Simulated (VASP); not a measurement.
# Si32Cl (a cell with a defect) in VASP: single point with LDA

Aim: the single point of Si32Cl (a cell with a defect) with LDA.

Program: VASP 6.6.1. These are calculated values, not measurements. Logs are shortened: lines on timing, memory, paths and dates and some standing lists are left out, and cuts for length are marked.

## Step 1: The cell of the first run

The cell holds a defect, 33 atoms: a = 9.474 Å, b = 9.474 Å, c = 9.474 Å, α = 109.47°, β = 109.47°, γ = 109.47°.

## Step 2: Single point, LDA

File INCAR:

```
SYSTEM = Si32Cl
PREC     = Accurate       ! precision mode
ENCUT    = 400            ! plane-wave cutoff, eV
EDIFF    = 1E-6           ! SCF threshold, eV
ISMEAR   = -1             ! smearing method
SIGMA    = 0.01           ! smearing width, eV
LREAL    = Auto         
LASPH    = .True.         ! aspherical terms in the spheres
NELM     = 120            ! most SCF steps
ALGO     = Normal         ! electronic algorithm
ISIF     = 2              ! what is computed and relaxed
LWAVE    = .False.        ! write WAVECAR
LCHARG   = .True.         ! write CHGCAR
GGA      = CA             ! functional
LELF     = .True.         ! ELF
LVHAR    = .True.       
NELECT   = 136.0        
NBANDS   = 90             ! bands
GGA_COMPAT= .False.
```

File KPOINTS:

```
Automatic mesh
0
Gamma
  1 1 1
  0.25 0.25 0.25
```

File POSCAR:

```
Si32Cl
1.0
   -5.4697269700      5.4697269700      5.4697269700
    5.4697269700     -5.4697269700      5.4697269700
    5.4697269700      5.4697269700     -5.4697269700
Si Cl
32 1
Direct
   -0.0020512000      0.0002688600      0.2469779500
    0.0027052700      0.2493403000      0.0027452100
    0.0028555200      0.5027636100      0.7494854100
   -0.0019834400      0.7468729300      0.5003444400
    0.2470143100      0.0003687400     -0.0020829200
    0.2512947800      0.2535803900      0.7536896400
    0.2470421800      0.4978205100      0.5003436100
    0.2403763400      0.7402552200      0.2403033500
    0.5003958400      0.0002893400      0.7602069300
    0.5003456900      0.2602190900      0.5002532500
    0.5004315800      0.4979256500      0.2469607000
    0.5003463300      0.7469885900     -0.0021700700
    0.7604022900      0.0002911100      0.5002684100
    0.7537050300      0.2536290300      0.2512940000
    0.7493369600      0.5026723500      0.0026716600
    0.7537420300      0.7512602200      0.7536748800
    0.0083543900      0.0002202400      0.5003440200
    0.0003407200      0.2502541200      0.2503525300
   -0.0076271700      0.4923356500     -0.0075876600
    0.0003953900      0.7503114200      0.7503556000
    0.2429598600      0.0002257400      0.2428873000
    0.2503564700      0.2503662800      0.0003761600
    0.2503612800      0.5002205900      0.7503243100
    0.2430472100      0.7428497900      0.5003186800
    0.5003400000      0.0003395900      0.0081815600
    0.5003208100      0.2575817000      0.7576005300
    0.5003972600      0.5082260300      0.5003193500
    0.5003873700      0.7429354000      0.2428542900
    0.7577505700      0.0003009200      0.7576069900
    0.7578037000      0.2576997500      0.5004131800
    0.7504066300      0.5002672400      0.2502936600
    0.7503568900      0.7503249300      0.0003089400
    0.5001980600      0.0000424400      0.5000157500
```

Potentials or basis: VASP PAW LDA potentials, release 64 (Si, Cl).

Command:

```console
> cat potpaw_LDA.64/Si/POTCAR potpaw_LDA.64/Cl/POTCAR > POTCAR
> mpirun -np 1 vasp_std > vasp.out
```

OUTCAR:

```text
SYSTEM = Si32Cl
   PREC = Accurate
   ENCUT = 400
   EDIFF = 1E-6
   ISMEAR = -1
   LREAL = Auto
   LASPH = .True.
   NELM = 120
   ISIF = 2
   GGA = CA
   NELECT = 136.0

 ion  position               nearest neighbor table
   1  0.998  0.000  0.247-  21 2.33  18 2.35  32 2.35  17 2.37
   2  0.003  0.249  0.003-  29 2.33  18 2.35  22 2.35  19 2.37
   3  0.003  0.503  0.749-  30 2.33  23 2.35  20 2.35  19 2.37
   4  0.998  0.747  0.500-  24 2.33  20 2.35  31 2.35  17 2.37
   5  0.247  0.000  0.998-  21 2.33  22 2.35  20 2.35  25 2.37
   6  0.251  0.254  0.754-  26 2.33  22 2.35  23 2.35  17 2.37
   7  0.247  0.498  0.500-  24 2.33  23 2.35  18 2.35  27 2.37
   8  0.240  0.740  0.240-  19 2.35  21 2.45  24 2.45  28 2.45  33 2.46
   9  0.500  0.000  0.760-  25 2.35  26 2.45  29 2.45  24 2.45  33 2.46
  10  0.500  0.260  0.500-  27 2.35  26 2.45  30 2.45  21 2.45  33 2.46
  11  0.500  0.498  0.247-  28 2.33  22 2.35  31 2.35  27 2.37
  12  0.500  0.747  0.998-  28 2.33  32 2.35  23 2.35  25 2.37
  13  0.760  0.000  0.500-  17 2.35  29 2.45  30 2.45  28 2.45  33 2.46
  14  0.754  0.254  0.251-  30 2.33  31 2.35  18 2.35  25 2.37
  15  0.749  0.503  0.003-  26 2.33  31 2.35  32 2.35  19 2.37
  16  0.754  0.751  0.754-  29 2.33  32 2.35  20 2.35  27 2.37
  17  0.008  0.000  0.500-  13 2.35   6 2.37   4 2.37   1 2.37
  18  0.000  0.250  0.250-   1 2.35  14 2.35   7 2.35   2 2.35
  19  0.992  0.492  0.992-   8 2.35   2 2.37  15 2.37   3 2.37
  20  0.000  0.750  0.750-   4 2.35  16 2.35   3 2.35   5 2.35
  21  0.243  0.000  0.243-   5 2.33   1 2.33   8 2.45  10 2.45  33 2.81
  22  0.250  0.250  0.000-   5 2.35   6 2.35  11 2.35   2 2.35
  23  0.250  0.500  0.750-   6 2.35   7 2.35   3 2.35  12 2.35
  24  0.243  0.743  0.500-   7 2.33   4 2.33   9 2.45   8 2.45  33 2.81
  25  0.500  0.000  0.008-   9 2.35  12 2.37   5 2.37  14 2.37
  26  0.500  0.258  0.758-   6 2.33  15 2.33   9 2.45  10 2.45  33 2.82
  27  0.500  0.508  0.500-  10 2.35   7 2.37  16 2.37  11 2.37
  28  0.500  0.743  0.243-  12 2.33  11 2.33  13 2.45   8 2.45  33 2.81
  29  0.758  0.000  0.758-   2 2.33  16 2.33   9 2.45  13 2.45  33 2.82
  30  0.758  0.258  0.500-   3 2.33  14 2.33  13 2.45  10 2.45  33 2.82
  31  0.750  0.500  0.250-  15 2.35  14 2.35  11 2.35   4 2.35
  32  0.750  0.750  0.000-   1 2.35  12 2.35  16 2.35  15 2.35
  33  0.500  0.000  0.500-   8 2.46  13 2.46   9 2.46  10 2.46  28 2.81  21 2.81  24 2.81  30 2.82
                            29 2.82  26 2.82

  LATTYP: Found a body centered cubic cell.
 ALAT       =    10.9394539400

  Lattice vectors:

 A1 = (  -5.4697269700,   5.4697269700,   5.4697269700)
 A2 = (   5.4697269700,  -5.4697269700,   5.4697269700)
 A3 = (   5.4697269700,   5.4697269700,  -5.4697269700)

Analysis of symmetry for initial positions (statically):
=====================================================================
 Subroutine PRICEL returns:
 Original cell was already a primitive cell.

 Routine SETGRP: Setting up the symmetry group for a
 body centered cubic supercell.

 Subroutine GETGRP returns: Found  1 space group operations
 (whereof  1 operations were pure point group operations)
 out of a pool of 48 trial point group operations.

The static configuration has the point symmetry C_1 .

Analysis of symmetry for dynamics (positions and initial velocities):
=====================================================================
 Subroutine PRICEL returns:
 Original cell was already a primitive cell.

 Routine SETGRP: Setting up the symmetry group for a
 body centered cubic supercell.

 Subroutine GETGRP returns: Found  1 space group operations
 (whereof  1 operations were pure point group operations)
 out of a pool of 48 trial point group operations.

The dynamic configuration has the point symmetry C_1 .

 Subroutine INISYM returns: Found  1 space group operations
 (whereof  1 operations are pure point group operations),
 and found     1 'primitive' translations

----------------------------------------------------------------------------------------

                                     Primitive cell

  volume of cell :     654.5713

  direct lattice vectors                    reciprocal lattice vectors
    -5.469726970  5.469726970  5.469726970     0.000000000  0.091412241  0.091412241
     5.469726970 -5.469726970  5.469726970     0.091412241  0.000000000  0.091412241
     5.469726970  5.469726970 -5.469726970     0.091412241  0.091412241  0.000000000

  length of vectors
     9.473845016  9.473845016  9.473845016     0.129276431  0.129276431  0.129276431

  position of ions in fractional coordinates (direct lattice)
     0.997948800  0.000268860  0.246977950
     0.002705270  0.249340300  0.002745210
     0.002855520  0.502763610  0.749485410
     0.998016560  0.746872930  0.500344440
     0.247014310  0.000368740  0.997917080
     0.251294780  0.253580390  0.753689640
[... 25 lines left out ...]
     0.750356890  0.750324930  0.000308940
     0.500198060  0.000042440  0.500015750

  ion indices of the primitive-cell ions
   primitive index   ion index
                 1           1
                 2           2
                 3           3
                 4           4
                 5           5
                 6           6
[... 25 lines left out ...]
                32          32
                33          33

----------------------------------------------------------------------------------------

 KPOINTS: Automatic mesh

Automatic generation of k-mesh.
 Grid dimensions read from file:
 generate k-points for:    1    1    1

 Generating k-lattice:

  Cartesian coordinates                     Fractional coordinates (reciprocal lattice)
     0.000000000  0.091412241  0.091412241     1.000000000  0.000000000  0.000000000
     0.091412241  0.000000000  0.091412241     0.000000000  1.000000000  0.000000000
     0.091412241  0.091412241  0.000000000     0.000000000  0.000000000  1.000000000

  Length of vectors
     0.129276431  0.129276431  0.129276431

  Shift w.r.t. Gamma in fractional coordinates (k-lattice)
     0.250000000  0.250000000  0.250000000

 Subroutine IBZKPT returns following result:
 ===========================================

 Found      1 irreducible k-points:

 Following reciprocal coordinates:
            Coordinates               Weight
  0.250000  0.250000  0.250000      2.000000
   k-points           NKPTS =      1   k-points in BZ     NKDIM =      1   number of bands    NBANDS=     90
   number of dos      NEDOS =    301   number of ions     NIONS =     33
   total plane-waves  NPLWV = 262144
   dimension x,y,z NGX =    64 NGY =   64 NGZ =   64
   dimension x,y,z NGXF=   128 NGYF=  128 NGZF=  128
   ions per type =              32   1
   NGX,Y,Z   is equivalent  to a cutoff of  11.23, 11.23, 11.23 a.u.
   NGXF,Y,Z  is equivalent  to a cutoff of  22.46, 22.46, 22.46 a.u.
 SYSTEM =  Si32Cl
   PREC   = accura    normal or accurate (medium, high low for compatibility)
   ISTART =      0    job   : 0-new  1-cont  2-samecut
   ICHARG =      2    charge: 1-file 2-atom 10-const
   ISPIN  =      1    spin polarized calculation?
   LNONCOLLINEAR =      F non collinear calculations
   LSORBIT =      F    spin-orbit coupling
   LASPH  =      T    aspherical Exc in radial PAW
   ENCUT  =  400.0 eV  29.40 Ry    5.42 a.u.  15.45 15.45 15.45*2*pi/ulx,y,z
   NELM   =    120;   NELMIN=  2; NELMDL= -5     # of ELM steps
   EDIFF  = 0.1E-05   stopping-criterion for ELM
   LREAL  =      T    real-space projection
   EDIFFG = 0.1E-04   stopping-criterion for IOM
   NSW    =      0    number of steps for IOM
   IBRION =     -1    ionic relax: 0-MD 1-quasi-New 2-CG
   NFREE  =      0    steps in history (QN), initial steepest desc. (CG)
   ISIF   =      2    stress and relaxation
   ISYM   =      2    0-nonsym 1-usesym 2-fastsym
   POTIM  = 0.5000    time-step for ionic-motion
   TEBEG  =    0.0;   TEEND  =   0.0 temperature during run
   PSTRESS=    0.0 pullay stress
   NELECT =     136.0000    total number of electrons
   NUPDOWN=      -1.0000    fix difference up-down
   EMIN   =  10.00;   EMAX   =-10.00  energy-range for DOS
   EFERMI =   0.00;   METHOD = LEGACY
   ISMEAR =    -1;   SIGMA  =   0.01  broadening in eV -4-tet -1-fermi 0-gaus
   EFERMI_NEDOS =   21; number of points for ismear=-14 and -15
   IALGO  =     38    algorithm
   IMIX   =      4    mixing-type and parameters
     AMIX     =   0.40;   BMIX     =  1.00
     AMIX_MAG =   1.60;   BMIX_MAG =  1.00
  volume/ion in A,a.u.               =      19.84       133.86
  Fermi-wavevector in a.u.,A,eV,Ry     =   0.969621  1.832319 12.791728  0.940165
  Thomas-Fermi vector in A             =   2.099689
   LORBIT       =      0    0 simple, 1 ext, 2 COOP (PROOUT), +10 PAW based schemes
   GGA     = CA    functional components
   LHFCALC =     F    Hartree Fock is set to
   AEXX    =    0.0000 exact exchange contribution
   IVDW    =     0    specifies the selected vdW correction
   LEPSILON=     F    determine dielectric tensor
   LRPA    =     F    only Hartree local field effects (RPA)
 non-spin polarized calculation
  energy-cutoff  :      400.00
  volume of cell :      654.57
 maximum number of plane-waves:     11872
 NGX is ok and might be reduce to    64

 number of electron     135.9999990 magnetization

 Free energy of the ion-electron system (eV)
  ---------------------------------------------------
  ext. energy  EPLUGINS =         0.00000000
  ---------------------------------------------------
  free energy    TOTEN  =      -182.09884314 eV

  energy without entropy =     -182.09884314  energy(sigma->0) =     -182.09884314

 E-fermi :   5.7302     XC(G=0):  -9.6703

 val. band max:        5.4257927016   @ k =   0.2500   0.2500   0.2500
 cond. band min:       7.0682464961   @ k =   0.2500   0.2500   0.2500
 fundamental gap:      1.6424537945
 Fermi energy:         5.7301675973

 k-point     1 :       0.2500    0.2500    0.2500
  band No.  band energies     occupation
      1     -11.4157      2.00000
      2      -5.3236      2.00000
      3      -5.3234      2.00000
      4      -5.3231      2.00000
      5      -4.7253      2.00000
      6      -3.7867      2.00000
[... 72 lines left out ...]
     79       7.4334      0.00000
     80       7.5312      0.00000
 [bands above 80 left out]

------------------------ aborting loop because EDIFF is reached ----------------------------------------

  FORCE on cell =-STRESS in cart. coord.  units (eV):
  Direction    XX          YY          ZZ          XY          YZ          ZX
  --------------------------------------------------------------------------------------
  -------------------------------------------------------------------------------------
  Total        7.5176140      7.5179501      7.5161866      0.0040844      0.0086221      0.0126881
  in kB       18.4006713     18.4014940     18.3971775      0.0099974      0.0211041      0.0310564
  external PRESSURE =      18.3997809 kB  Pullay stress =       0.0000000 kB

 VOLUME and BASIS-vectors are now :
 -----------------------------------------------------------------------------
  energy-cutoff  :      400.00
  volume of cell :      654.57
      direct lattice vectors                 reciprocal lattice vectors
    -5.469726970  5.469726970  5.469726970     0.000000000  0.091412241  0.091412241
     5.469726970 -5.469726970  5.469726970     0.091412241  0.000000000  0.091412241
     5.469726970  5.469726970 -5.469726970     0.091412241  0.091412241  0.000000000

 POSITION                                       TOTAL-FORCE (eV/Angst)
 -----------------------------------------------------------------------------------
     -4.10613      6.80794      4.10908        -0.009859      0.007051      0.009631
      1.36404     -1.33401      1.36360        -0.010972     -0.002759     -0.008142
      6.83384      1.36512     -1.33388        -0.011250     -0.011136     -0.007283
      1.36306      4.11043      6.80732        -0.009110      0.007445      0.005236
      4.10925      6.80742     -4.10522         0.006815      0.005497     -0.009922
      4.13498      4.10997     -1.36095        -0.005323      0.009717      0.011018
[... 25 lines left out ...]
      0.00152      0.00186      8.20663        -0.001078      0.000877     -0.000862
     -0.00077      5.47066      0.00123         0.006200      0.004854      0.004699
 -----------------------------------------------------------------------------------
    total drift:                                0.004099      0.008416      0.006396

  FREE ENERGIE OF THE ION-ELECTRON SYSTEM (eV)
  ---------------------------------------------------
  free  energy   TOTEN  =      -182.0988431377 eV

  energy  without entropy=     -182.0988431377  energy(sigma->0) =     -182.09884314
```

Run time: 81 s. Hardware: 1 thread of Intel Xeon (Emerald Rapids), shared host; peak memory 0.43 GiB.

Results:

* Free energy: -182.0988 eV
* Largest force: 0.056 eV/Å

Forces in eV/Å, atoms in the order of the input:
```
Si  -0.010  0.007  0.010
Si  -0.011 -0.003 -0.008
Si  -0.011 -0.011 -0.007
Si  -0.009  0.007  0.005
Si   0.007  0.005 -0.010
Si  -0.005  0.010  0.011
Si   0.009 -0.011  0.005
Si   0.030  0.030  0.029
Si  -0.031 -0.031  0.030
Si  -0.031  0.033 -0.032
Si   0.007 -0.009  0.008
Si   0.004  0.010 -0.010
Si   0.032 -0.032 -0.033
Si   0.009  0.009 -0.006
Si  -0.006 -0.009 -0.008
Si   0.009 -0.006  0.009
Si   0.004 -0.007 -0.004
Si   0.000  0.000  0.002
Si   0.004  0.003  0.005
Si   0.000  0.001  0.001
Si   0.001  0.010  0.000
Si   0.000  0.000  0.000
Si   0.001  0.000  0.002
Si   0.000 -0.003  0.011
Si  -0.004 -0.003  0.004
Si  -0.011  0.000  0.002
Si  -0.006  0.004 -0.003
Si   0.012  0.002 -0.003
Si   0.000 -0.012 -0.001
Si   0.000 -0.003 -0.012
Si   0.002  0.001 -0.001
Si  -0.001  0.001 -0.001
Cl   0.006  0.005  0.005
```

Levels at points of the mesh, in eV from the Fermi level:
| k point | band 65 | band 66 | band 67 | band 68 | band 69 | band 70 | band 71 | band 72 |
| --- | --- | --- | --- | --- | --- | --- | --- | --- |
| (0.25, 0.25, 0.25) | -0.67 | -0.31 | -0.31 | -0.30 | 1.34 | 1.34 | 1.34 | 1.44 |

Caveat: the k points lie up to 0.81 Å⁻¹ apart, too coarse for converged energies, forces and pressures; the cell carries a net charge on a neutralising background, which shifts energy and pressure; the cell is charged against a uniform background, so pressure and absolute levels hang on convention.
